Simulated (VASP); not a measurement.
Cr:

```
Cr
1.0
     2.49730    0.00000    0.00000
    -1.24865    2.16273    0.00000
     0.00000    0.00000    2.28777
Cr
1
Direct
  0.00000 0.00000 0.00000
```

This isn't the form of Cr at room conditions, which is bcc.

Base run:

* Program: VASP 6.6.1
* Functional: PBE
* Potentials or basis: VASP PAW PBE potentials, release 64 (Cr_sv)
* Cutoff: 700 eV
* k mesh: 9 × 9 × 8
* Occupations: gaussian, width 0.1 eV
* Spin: no spin polarisation

Its results: band gap on the k mesh zero (bands 7 and 8 overlap by 0.72 eV); pressure -0.7 GPa.

Problem. The run is repeated on the same cell with these changes: potentials or basis from VASP PAW PBE potentials, release 64 (Cr_sv) to VASP PAW PBE potentials, release 64 (Cr_pv); cutoff from 700 eV to 520 eV; further incar settings from ALGO = Normal; EDIFF = 1e-06; NBANDS = 13 to ALGO = Normal; EDIFF = 1e-07; NBANDS = 12; valence electrons from 14 to 12. What comes out?

Solution. Band gap on the k mesh zero (bands 6 and 7 overlap by 0.72 eV); pressure -0.3 GPa.

Caveats: the run has no spin polarisation; an empty level that is flat over the whole mesh can mark a ghost state of the potentials, or a narrow d or f band (at least some runs).

Time and hardware: of two timed runs behind this (PBE single point), the shorter took 5 s of wall time and the longer 5.9 s, on one MPI rank of Intel Xeon 6975P-C (Granite Rapids) or Intel Xeon Platinum 8488C (Sapphire Rapids). Launch command: `mpirun -np 1 vasp_std > vasp.out`. The machines were shared with other jobs.
